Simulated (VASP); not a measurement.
Sr4Bi:

```xyz
5
Lattice="-3.4506 3.4506 3.4506 3.4506 -3.4506 3.4506 3.4506 3.4506 -3.4506" Properties=species:S:1:pos:R:3 pbc="T T T"
Sr    1.7253    1.7253    1.7253
Sr    1.7253    1.7253   -1.7253
Sr    1.7253   -1.7253    1.7253
Sr   -1.7253    1.7253    1.7253
Bi    0.0000    0.0000    0.0000
```

The cell was generated, and may not be a known phase.

| Quantity | Value |
| --- | --- |
| Program | VASP 6.6.1 |
| Task | relaxation of cell and atoms |
| Functional | PBE |
| Potentials or basis | VASP PAW PBE potentials, release 64 (Sr_sv, Bi_d) |
| Cutoff | 500 eV |
| k mesh | 3 × 3 × 3 |
| Occupations | gaussian, width 0.2 eV |
| Spin | no spin polarisation |

At the start: pressure 17.2 GPa; volume 32.87 Å³/atom.

Task: How do energy, volume and symmetry change on relaxing?

Result: Over 3 steps the energy falls by 671.0 meV/atom and the volume is 50.49 Å³/atom (+53.6 %); space group Im-3m (No. 229, to 0.1 Å) before and after.

The path:
| step | energy change (eV) | largest force (eV/Å) | pressure (GPa) | volume (Å³) |
| --- | --- | --- | --- | --- |
| 1 | 0.0000 | 0.0000 | 17.18 | 164.34 |
| 2 | -3.3439 | 0.0000 | -0.48 | 263.22 |
| 3 | -3.3552 | 0.0000 | 0.17 | 252.46 |

Final structure:
```
CELL_PARAMETERS angstrom
-3.98147 3.98147 3.98147
3.98147 -3.98147 3.98147
3.98147 3.98147 -3.98147
ATOMIC_POSITIONS crystal
Sr 0.50000 0.50000 0.50000
Sr 0.00000 0.00000 0.50000
Sr 0.00000 0.50000 0.00000
Sr 0.50000 0.00000 0.00000
Bi 0.00000 0.00000 0.00000
```

Caveat: the k points lie up to 0.37 Å⁻¹ apart in the final cell, too coarse for converged energies and pressures of a metal; the volume moved by over 15 % at a fixed basis, so the end points are rough.

Timing: the PBE cell relaxation behind this (5 atoms in its input) took 2.1 min (wall time) on one MPI rank of Intel Xeon 8481C. The command was `mpirun -np 1 vasp_std > vasp.out`. The host was shared with other jobs, which can slow a run.
